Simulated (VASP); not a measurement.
# PbF2 (Fm-3m) in VASP: further runs

The runs below take PbF2 through single point, with PBE+D4, r2SCAN+rVV10, LDA.

All numbers are computed with VASP 6.6.1; they aren't measurements. Logs are shortened: lines on timing, memory, paths and dates and some standing lists are left out, and cuts for length are marked.

## Step 1: The cell of the first run

It takes space group Fm-3m (No. 225, cubic). The conventional cell has a = 5.993 Å, b = 5.993 Å, c = 5.993 Å, α = 90.00°, β = 90.00°, γ = 90.00°. Within 3.4 Å of Pb (site symmetry m-3m) lie 8 F at 2.59 Å. F (site symmetry -43m) has 4 Pb at 2.59 Å and 6 F at 3.00 Å within 3.4 Å.

## Step 2: Single point, PBE+D4

File INCAR:

```
SYSTEM = PbF2
PREC     = Accurate       ! precision mode
ENCUT    = 520            ! plane-wave cutoff, eV
EDIFF    = 1E-7           ! SCF threshold, eV
ISMEAR   = -1             ! smearing method
SIGMA    = 0.02           ! smearing width, eV
LREAL    = .False.        ! projectors in reciprocal space
LASPH    = .True.         ! aspherical terms in the spheres
NELM     = 60             ! most SCF steps
ALGO     = Normal         ! electronic algorithm
ISIF     = 2              ! what is computed and relaxed
LWAVE    = .False.        ! write WAVECAR
LCHARG   = .True.         ! write CHGCAR
GGA      = PE             ! functional
IVDW     = 13             ! dispersion correction
LELF     = .True.         ! ELF
LVHAR    = .True.       
NBANDS   = 21             ! bands
```

File KPOINTS:

```
regular mesh
0
Gamma
  6 6 6
  0 0 0
```

File POSCAR:

```
PbF2
1.0
    0.0000000000      2.9962663272      2.9962663272
    2.9962663272      0.0000000000      2.9962663272
    2.9962663272      2.9962663272      0.0000000000
Pb F
1 2
Direct
    0.0000000000      0.0000000000      0.0000000000
    0.2500000000      0.2500000000      0.2500000000
    0.7500000000      0.7500000000      0.7500000000
```

Potentials or basis: VASP PAW PBE potentials, release 64 (Pb_d, F).

On the command line:

```bash
$ cat potpaw_PBE.64/Pb_d/POTCAR potpaw_PBE.64/F/POTCAR > POTCAR
$ mpirun -np 1 vasp_std > vasp.out
```

OUTCAR:

```text
SYSTEM = PbF2
   PREC = Accurate
   ENCUT = 520
   EDIFF = 1E-7
   ISMEAR = -1
   LREAL = .False.
   LASPH = .True.
   NELM = 60
   ISIF = 2
   GGA = PE
   IVDW = 13

 ion  position               nearest neighbor table
   1  0.000  0.000  0.000-   3 2.59   3 2.59   3 2.59   2 2.59   2 2.59   2 2.59   3 2.59   2 2.59

   2  0.250  0.250  0.250-   1 2.59   1 2.59   1 2.59   1 2.59
   3  0.750  0.750  0.750-   1 2.59   1 2.59   1 2.59   1 2.59

  LATTYP: Found a face centered cubic cell.
 ALAT       =     5.9925326544

  Lattice vectors:

 A1 = (   0.0000000000,   2.9962663272,   2.9962663272)
 A2 = (   2.9962663272,   0.0000000000,   2.9962663272)
 A3 = (   2.9962663272,   2.9962663272,   0.0000000000)

Analysis of symmetry for initial positions (statically):
=====================================================================
 Subroutine PRICEL returns:
 Original cell was already a primitive cell.

 Routine SETGRP: Setting up the symmetry group for a
 face centered cubic supercell.

 Subroutine GETGRP returns: Found 48 space group operations
 (whereof 48 operations were pure point group operations)
 out of a pool of 48 trial point group operations.

The static configuration has the point symmetry O_h .

Analysis of symmetry for dynamics (positions and initial velocities):
=====================================================================
 Subroutine PRICEL returns:
 Original cell was already a primitive cell.

 Routine SETGRP: Setting up the symmetry group for a
 face centered cubic supercell.

 Subroutine GETGRP returns: Found 48 space group operations
 (whereof 48 operations were pure point group operations)
 out of a pool of 48 trial point group operations.

The dynamic configuration has the point symmetry O_h .

 Subroutine INISYM returns: Found 48 space group operations
 (whereof 48 operations are pure point group operations),
 and found     1 'primitive' translations

----------------------------------------------------------------------------------------

                                     Primitive cell

  volume of cell :      53.7986

  direct lattice vectors                    reciprocal lattice vectors
     0.000000000  2.996266327  2.996266327    -0.166874351  0.166874351  0.166874351
     2.996266327  0.000000000  2.996266327     0.166874351 -0.166874351  0.166874351
     2.996266327  2.996266327  0.000000000     0.166874351  0.166874351 -0.166874351

  length of vectors
     4.237360476  4.237360476  4.237360476     0.289034855  0.289034855  0.289034855

  position of ions in fractional coordinates (direct lattice)
     0.000000000  0.000000000  0.000000000
     0.250000000  0.250000000  0.250000000
     0.750000000  0.750000000  0.750000000

  ion indices of the primitive-cell ions
   primitive index   ion index
                 1           1
                 2           2
                 3           3

----------------------------------------------------------------------------------------

 KPOINTS: regular mesh

Automatic generation of k-mesh.
 Grid dimensions read from file:
 generate k-points for:    6    6    6

 Generating k-lattice:

  Cartesian coordinates                     Fractional coordinates (reciprocal lattice)
    -0.027812392  0.027812392  0.027812392     0.166666667  0.000000000  0.000000000
     0.027812392 -0.027812392  0.027812392     0.000000000  0.166666667  0.000000000
     0.027812392  0.027812392 -0.027812392     0.000000000  0.000000000  0.166666667

  Length of vectors
     0.048172476  0.048172476  0.048172476

  Shift w.r.t. Gamma in fractional coordinates (k-lattice)
     0.000000000  0.000000000  0.000000000

 Subroutine IBZKPT returns following result:
 ===========================================

 Found     16 irreducible k-points:

 Following reciprocal coordinates:
            Coordinates               Weight
  0.000000  0.000000  0.000000      1.000000
  0.166667  0.000000  0.000000      8.000000
  0.333333  0.000000  0.000000      8.000000
  0.500000  0.000000  0.000000      4.000000
  0.166667  0.166667  0.000000      6.000000
  0.333333  0.166667  0.000000     24.000000
[... 8 lines left out ...]
 -0.333333  0.333333  0.166667     24.000000
 -0.333333  0.500000  0.166667     12.000000
   k-points           NKPTS =     16   k-points in BZ     NKDIM =     16   number of bands    NBANDS=     21
   number of dos      NEDOS =    301   number of ions     NIONS =      3
   total plane-waves  NPLWV =  32768
   dimension x,y,z NGX =    32 NGY =   32 NGZ =   32
   dimension x,y,z NGXF=    64 NGYF=   64 NGZF=   64
   ions per type =               1   2
   NGX,Y,Z   is equivalent  to a cutoff of  12.55, 12.55, 12.55 a.u.
   NGXF,Y,Z  is equivalent  to a cutoff of  25.11, 25.11, 25.11 a.u.
 SYSTEM =  PbF2
   PREC   = accura    normal or accurate (medium, high low for compatibility)
   ISTART =      0    job   : 0-new  1-cont  2-samecut
   ICHARG =      2    charge: 1-file 2-atom 10-const
   ISPIN  =      1    spin polarized calculation?
   LNONCOLLINEAR =      F non collinear calculations
   LSORBIT =      F    spin-orbit coupling
   LASPH  =      T    aspherical Exc in radial PAW
   ENCUT  =  520.0 eV  38.22 Ry    6.18 a.u.   7.88  7.88  7.88*2*pi/ulx,y,z
   NELM   =     60;   NELMIN=  2; NELMDL= -5     # of ELM steps
   EDIFF  = 0.1E-06   stopping-criterion for ELM
   LREAL  =      F    real-space projection
   EDIFFG = 0.1E-05   stopping-criterion for IOM
   NSW    =      0    number of steps for IOM
   IBRION =     -1    ionic relax: 0-MD 1-quasi-New 2-CG
   NFREE  =      0    steps in history (QN), initial steepest desc. (CG)
   ISIF   =      2    stress and relaxation
   ISYM   =      2    0-nonsym 1-usesym 2-fastsym
   POTIM  = 0.5000    time-step for ionic-motion
   TEBEG  =    0.0;   TEEND  =   0.0 temperature during run
   PSTRESS=    0.0 pullay stress
   NELECT =      28.0000    total number of electrons
   NUPDOWN=      -1.0000    fix difference up-down
   EMIN   =  10.00;   EMAX   =-10.00  energy-range for DOS
   EFERMI =   0.00;   METHOD = LEGACY
   ISMEAR =    -1;   SIGMA  =   0.02  broadening in eV -4-tet -1-fermi 0-gaus
   EFERMI_NEDOS =   21; number of points for ismear=-14 and -15
   IALGO  =     38    algorithm
   IMIX   =      4    mixing-type and parameters
     AMIX     =   0.40;   BMIX     =  1.00
     AMIX_MAG =   1.60;   BMIX_MAG =  1.00
  volume/ion in A,a.u.               =      17.93       121.02
  Fermi-wavevector in a.u.,A,eV,Ry     =   1.316852  2.488490 23.593866  1.734100
  Thomas-Fermi vector in A             =   2.446935
   LORBIT       =      0    0 simple, 1 ext, 2 COOP (PROOUT), +10 PAW based schemes
   GGA     = PE    functional components
   LHFCALC =     F    Hartree Fock is set to
   AEXX    =    0.0000 exact exchange contribution
   IVDW    =    13    specifies the selected vdW correction
   LEPSILON=     F    determine dielectric tensor
   LRPA    =     F    only Hartree local field effects (RPA)
 non-spin polarized calculation
  energy-cutoff  :      520.00
  volume of cell :       53.80
 maximum number of plane-waves:      1464
   NGX = 15   NGY = 15   NGZ = 15

 number of electron      28.0000029 magnetization

 Free energy of the ion-electron system (eV)
  ---------------------------------------------------
  ext. energy  EPLUGINS =         0.00000000
  ---------------------------------------------------
  free energy    TOTEN  =       -14.35066737 eV

  energy without entropy =      -14.35066737  energy(sigma->0) =      -14.35066737

 E-fermi :   1.9666     XC(G=0):  -9.2437

 val. band max:        1.4827762352   @ k =   0.5000   0.0000   0.0000
 cond. band min:       5.9117138085   @ k =   0.5000   0.5000   0.0000
 fundamental gap:      4.4289375733
 Fermi energy:         1.9665889814

 k-point     1 :       0.0000    0.0000    0.0000
  band No.  band energies     occupation
      1     -19.3425      2.00000
      2     -18.7783      2.00000
      3     -12.9113      2.00000
      4     -12.9113      2.00000
      5     -12.9113      2.00000
      6     -12.8678      2.00000
[... 13 lines left out ...]
     20      16.5712      0.00000
     21      18.7781      0.00000

 k-point     2 :       0.1667    0.0000    0.0000
  band No.  band energies     occupation
      1     -19.2951      2.00000
      2     -18.8202      2.00000
      3     -12.9029      2.00000
      4     -12.9029      2.00000
      5     -12.8668      2.00000
      6     -12.8668      2.00000
[... 13 lines left out ...]
     20      15.9440      0.00000
     21      17.8639      0.00000

 k-point     3 :       0.3333    0.0000    0.0000
  band No.  band energies     occupation
      1     -19.1820      2.00000
      2     -18.9212      2.00000
      3     -12.8981      2.00000
      4     -12.8981      2.00000
      5     -12.8527      2.00000
      6     -12.8527      2.00000
[... 13 lines left out ...]
     20      15.3470      0.00000
     21      16.2778      0.00000

 k-point     4 :       0.5000    0.0000    0.0000
  band No.  band energies     occupation
      1     -19.0804      2.00000
      2     -19.0156      2.00000
      3     -12.8999      2.00000
      4     -12.8999      2.00000
      5     -12.8414      2.00000
      6     -12.8414      2.00000
[... 13 lines left out ...]
     20      15.1792      0.00000
     21      15.5511      0.00000

 k-point     5 :       0.1667    0.1667    0.0000
  band No.  band energies     occupation
      1     -19.2810      2.00000
      2     -18.8326      2.00000
      3     -12.8929      2.00000
      4     -12.8929      2.00000
      5     -12.8747      2.00000
      6     -12.8625      2.00000
[... 13 lines left out ...]
     20      16.8330      0.00000
     21      17.8289      0.00000
[... 190 lines left out ...]
     20      18.1920      0.00000
     21      18.7008      0.00000

 k-point    14 :       0.5000    0.3333    0.1667
  band No.  band energies     occupation
      1     -19.1200      2.00000
      2     -18.9703      2.00000
      3     -12.8852      2.00000
      4     -12.8643      2.00000
      5     -12.8587      2.00000
      6     -12.8209      2.00000
[... 13 lines left out ...]
     20      17.2333      0.00000
     21      17.9865      0.00000

 k-point    15 :      -0.3333    0.3333    0.1667
  band No.  band energies     occupation
      1     -19.0499      2.00000
      2     -19.0337      2.00000
      3     -12.8840      2.00000
      4     -12.8664      2.00000
      5     -12.8437      2.00000
      6     -12.7965      2.00000
[... 13 lines left out ...]
     20      17.9104      0.00000
     21      17.9293      0.00000

 k-point    16 :      -0.3333    0.5000    0.1667
  band No.  band energies     occupation
      1     -19.0648      2.00000
      2     -19.0148      2.00000
      3     -12.8893      2.00000
      4     -12.8550      2.00000
      5     -12.8357      2.00000
      6     -12.8060      2.00000
[... 13 lines left out ...]
     20      16.6958      0.00000
     21      18.0811      0.00000

------------------------ aborting loop because EDIFF is reached ----------------------------------------

  DFT-D4 for vdW energy calculation

  Edisp (eV):   -0.56651

  FORCE on cell =-STRESS in cart. coord.  units (eV):
  Direction    XX          YY          ZZ          XY          YZ          ZX
  --------------------------------------------------------------------------------------
  -------------------------------------------------------------------------------------
  Total      -0.06743    -0.06743    -0.06743    -0.00000    -0.00000    -0.00000
  in kB      -2.00818    -2.00818    -2.00818    -0.00000    -0.00000    -0.00000
  external pressure =       -2.01 kB  Pullay stress =        0.00 kB

 VOLUME and BASIS-vectors are now :
 -----------------------------------------------------------------------------
  energy-cutoff  :      520.00
  volume of cell :       53.80
      direct lattice vectors                 reciprocal lattice vectors
     0.000000000  2.996266327  2.996266327    -0.166874351  0.166874351  0.166874351
     2.996266327  0.000000000  2.996266327     0.166874351 -0.166874351  0.166874351
     2.996266327  2.996266327  0.000000000     0.166874351  0.166874351 -0.166874351

 POSITION                                       TOTAL-FORCE (eV/Angst)
 -----------------------------------------------------------------------------------
      0.00000      0.00000      0.00000         0.000000     -0.000000      0.000000
      1.49813      1.49813      1.49813         0.000000      0.000000      0.000000
      4.49440      4.49440      4.49440        -0.000000     -0.000000     -0.000000
 -----------------------------------------------------------------------------------
    total drift:                                0.000000     -0.000000      0.000000

  FREE ENERGIE OF THE ION-ELECTRON SYSTEM (eV)
  ---------------------------------------------------
  free  energy   TOTEN  =       -14.9171755330 eV

  energy  without entropy=      -14.9171755330  energy(sigma->0) =      -14.91717553
```

Run time: 18 s. Hardware: 1 thread of AMD EPYC 7R13 (Zen 3), shared host; peak memory 0.15 GiB.

Results:

```
Free energy                : -14.9172 eV
Pressure                   : -0.2 GPa
Band gap on the k mesh     : 4.43 eV (least direct gap 4.56 eV)
Dispersion energy per atom : -0.189 eV
```

Caveat: spin-orbit coupling is left out, which moves the levels of the heavy elements.

## Step 3: Single point, r2SCAN+rVV10

This run uses another cell than the first one, of 17.04 Å³/atom.

File POSCAR:

```
PbF2
1.0
    0.0000000000      2.9458076056      2.9458076056
    2.9458076056      0.0000000000      2.9458076056
    2.9458076056      2.9458076056      0.0000000000
Pb F
1 2
Direct
    0.0000000000      0.0000000000      0.0000000000
    0.2500000000      0.2500000000      0.2500000000
    0.7500000000      0.7500000000      0.7500000000
```

File INCAR.step1:

```
ALGO = Normal
EDIFF = 1E-4
ENCUT = 520
GGA = PE
ISMEAR = -1
LASPH = T
LCHARG = F
LREAL = F
LWAVE = T
NBANDS = 21
NELM = 60
PREC = Accurate
SIGMA = 0.02
```

File INCAR.step2:

```
ALGO = Normal
BPARAM = 11.95
CPARAM = 0.0093
EDIFF = 1E-6
ENCUT = 520
ISIF = 2
ISMEAR = -1
ISTART = 1
IVDW_NL = 2
LASPH = T
LCHARG = F
LMIXTAU = T
LREAL = F
LUSE_VDW = T
LWAVE = F
METAGGA = R2SCAN
NBANDS = 21
NELM = 60
PREC = Accurate
SIGMA = 0.02
```

File KPOINTS:

```
k-points
0
Gamma
  6 6 6
```

Potentials or basis: VASP PAW PBE potentials, release 64 (Pb_d, F).

On the command line:

```bash
$ cat potpaw_PBE.64/Pb_d/POTCAR potpaw_PBE.64/F/POTCAR > POTCAR
$ cp INCAR.step1 INCAR
$ mpirun -np 1 vasp_std > vasp.out
$ cp INCAR.step2 INCAR
$ mpirun -np 1 vasp_std > vasp.out
```

Run time: 83 s. Hardware: 1 thread of AMD EPYC 7R13 (Zen 3), shared host; peak memory 0.29 GiB.

It converged, with:

* Free energy: -69.2551 eV
* Pressure: 0.1 GPa
* Band gap on the k mesh: 4.91 eV (least direct gap 5.03 eV)

Levels at points of the mesh, in eV from the valence-band top:
| k point | band 11 | band 12 | band 13 | band 14 | band 15 | band 16 | band 17 | band 18 |
| --- | --- | --- | --- | --- | --- | --- | --- | --- |
| (0.00, 0.00, 0.00) | -2.75 | -2.24 | -2.24 | -2.24 | 7.31 | 7.31 | 7.31 | 10.52 |
| (0.50, 0.00, 0.00) | -2.95 | -2.42 | -2.42 | -0.04 | 5.31 | 8.30 | 8.30 | 13.31 |
| (0.50, 0.50, 0.00) | -1.81 | -1.81 | -1.81 | -0.12 | 4.91 | 8.52 | 8.52 | 8.84 |

Caveat: the PAW data sets were made with another functional, which shifts forces and pressure a little; spin-orbit coupling is left out, which moves the levels of the heavy elements. r2SCAN opens gaps a little over a GGA but as a rule still falls short of measured ones.

## Step 4: Single point, LDA

This run uses another cell than the first one, of 17.04 Å³/atom.

File INCAR:

```
ALGO = Normal
EDIFF = 1E-6
ENCUT = 520
ISIF = 2
ISMEAR = 0
LASPH = True
LCHARG = False
LREAL = False
LWAVE = False
NBANDS = 21
NELM = 60
PREC = Accurate
SIGMA = 0.01
```

File KPOINTS:

```
k-points
0
Gamma
  8 8 8
```

POSCAR is that of step 3.

Potentials or basis: VASP PAW LDA potentials, release 64 (Pb_d, F).

On the command line:

```bash
$ cat potpaw_LDA.64/Pb_d/POTCAR potpaw_LDA.64/F/POTCAR > POTCAR
$ mpirun -np 1 vasp_std > vasp.out
```

Run time: 22 s. Hardware: 1 thread of AMD EPYC 7R13 (Zen 3), shared host; peak memory 0.14 GiB.

The run converged. Its results:

```yaml
Free_energy: -15.9366 eV
Pressure: -3.3 GPa
Band_gap_on_the_k_mesh: 4.22 eV (least direct gap 4.38 eV)
```

Levels at points of the mesh, in eV from the valence-band top:
```csv
k point,band 11,band 12,band 13,band 14,band 15,band 16,band 17,band 18
"(0.00, 0.00, 0.00)",-2.62,-2.12,-2.12,-2.12,6.59,6.59,6.59,10.30
"(0.50, 0.00, 0.00)",-2.86,-2.29,-2.29,-0.04,4.81,7.56,7.56,12.85
"(0.50, 0.50, 0.00)",-1.67,-1.66,-1.66,-0.16,4.22,7.80,7.80,8.49
```

Caveat: the cell stands under tension; spin-orbit coupling is left out, which moves the levels of the heavy elements.

## Step 5: Overview

```tsv
level	potentials or basis	cell	k mesh	smearing	gap on the mesh (eV)	pressure (GPa)
PBE+D4	VASP PAW PBE potentials, release 64 (Pb_d, F)	a = 4.237 Å, angles 60.0°, 3 atoms	6 × 6 × 6	fermi-dirac 0.02 eV	4.43	-0.2
r2SCAN+rVV10	VASP PAW PBE potentials, release 64 (Pb_d, F)	a = 4.166 Å, angles 60.0°, 3 atoms	6 × 6 × 6	fermi-dirac 0.02 eV	4.91	0.1
LDA	VASP PAW LDA potentials, release 64 (Pb_d, F)	a = 4.166 Å, angles 60.0°, 3 atoms	8 × 8 × 8	gaussian 0.01 eV	4.22	-3.3
```

Alike in all rows: task single point; no spin polarisation; cutoff (eV) 520.

Caveats: spin-orbit coupling is left out, which moves the levels of the heavy elements; the PAW data sets were made with another functional, which shifts forces and pressure a little (at least some runs); the cell stands under tension (at least some runs).

Total energies depend on the potentials used, so only differences within one code and one set of settings carry meaning.
